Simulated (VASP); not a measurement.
Input of a VASP 6.6.1 run:

The input INCAR:

```
  PREC = Accurate
  ENCUT = 520
  EDIFF = 1E-6
  ISMEAR = 0
  SIGMA = 0.15
  LREAL = F
  LASPH = T
  NELM = 80
  ALGO = Fast
  ISIF = 2
  LWAVE = F
  LCHARG = F
  GGA = PE
  NBANDS = 14
```

File KPOINTS:

```
regular mesh
0
Gamma
  22 22 22
```

File POSCAR:

```
Rh
1.0
    0.0000000000      1.9158116250      1.9158116250
    1.9015500000      0.0142616250      1.9015500000
    1.9015500000      1.9015500000      0.0142616250
Rh
1
Direct
    0.0000000000      0.0000000000      0.0000000000
```

Potentials or basis: VASP PAW PBE potentials, release 64 (Rh_pv).

Command:

```console
$ cat potpaw_PBE.64/Rh_pv/POTCAR > POTCAR
$ mpirun -np 1 vasp_std > vasp.out
```

Task: Estimate the band gap on the k mesh.

Result: Zero (an odd number of electrons rules out a gap without spin polarisation).

Task: Estimate the pressure.

Result: 5.9 GPa.

Stress tensor (GPa, compression positive):
```
 5.83  0.00  0.00
 0.00  5.95 -3.06
 0.00 -3.06  5.95
```

Caveat: the cell differs from its parent crystal (strain +0.0150 x Voigt [0, 0, 0, 1, 0, 0]); the cell stands under pressure.

The PBE single point behind this took 1.9 min of wall time on one MPI rank of virtual AMD Turin. The host was shared with other jobs, which can slow a run.
